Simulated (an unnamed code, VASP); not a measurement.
Two plane-wave programs on Ga3BSb2

```
Ga B Sb
1.0
     5.09124    0.00000    0.00000
    -2.54562    4.40915    0.00000
     0.00000    0.00000    6.07186
Ga B Sb
3 1 2
Direct
  0.33333 0.66667 0.72830
  0.66667 0.33333 0.27170
  0.00000 0.00000 0.00000
  0.00000 0.00000 0.50000
  0.33333 0.66667 0.23351
  0.66667 0.33333 0.76649
```

Change from the starting cell: species swapped into the Ti3NbAl2 type (P-3m1, No. 164).

Alike in both runs: task relaxation of cell and atoms; functional PBE; k mesh 6 × 6 × 4; occupations gaussian, width 0.1 eV; no spin polarisation.

|  | VASP | unnamed code |
| --- | --- | --- |
| version | VASP 6.6.1 | unnamed code |
| potentials or method | VASP PAW PBE potentials, release 64 (Ga_d, B, Sb) | scalar-relativistic, plane waves, PAW |
| plane-wave cutoff (eV) | 600 | 420 |
| valence electrons in the cell | 52 | 72 |

|  | VASP | unnamed code | unnamed code less VASP |
| --- | --- | --- | --- |
| gap on the k mesh at the Fermi level, each at its own relaxed structure (eV) | none | none | - |
| relaxed volume (Å³/atom) | 20.76 | 20.81 | +0.052 |
| relaxed length of the cell vector where the two differ most in proportion (Å) | 5.545 | 5.523 | -0.0226 |

A gap of «none» marks a metal or a gap that the smearing closes. VASP's potentials hold 52 valence electrons a cell and the unnamed code's 72, so a difference there can come from the potentials and not from the codes.

Spin-orbit coupling is off throughout. Noted on VASP's run: too few bands were computed for a metal, which touches its energy and stress.

Cost of the runs:

|  | VASP | unnamed code |
| --- | --- | --- |
| wall time | not given | 32 s |
| run on | 1 core | 1 thread |
| processor | Intel Xeon 6975P-C (Granite Rapids) | AMD EPYC 9R45 (Zen 5) |
| launch command | `mpirun -np 1 vasp_std > vasp.out` | `dft run input.yaml --threads 1 --pin off --max-ram 2560MiB --backend cpu --events-out ev --progress --plain --runs-dir out` |

Each time is that of a single run on a shared host, so it is rough. The unnamed code's time covers its whole relaxation, of 8 steps. The unnamed code was a development build. These times show the scale of the cost.
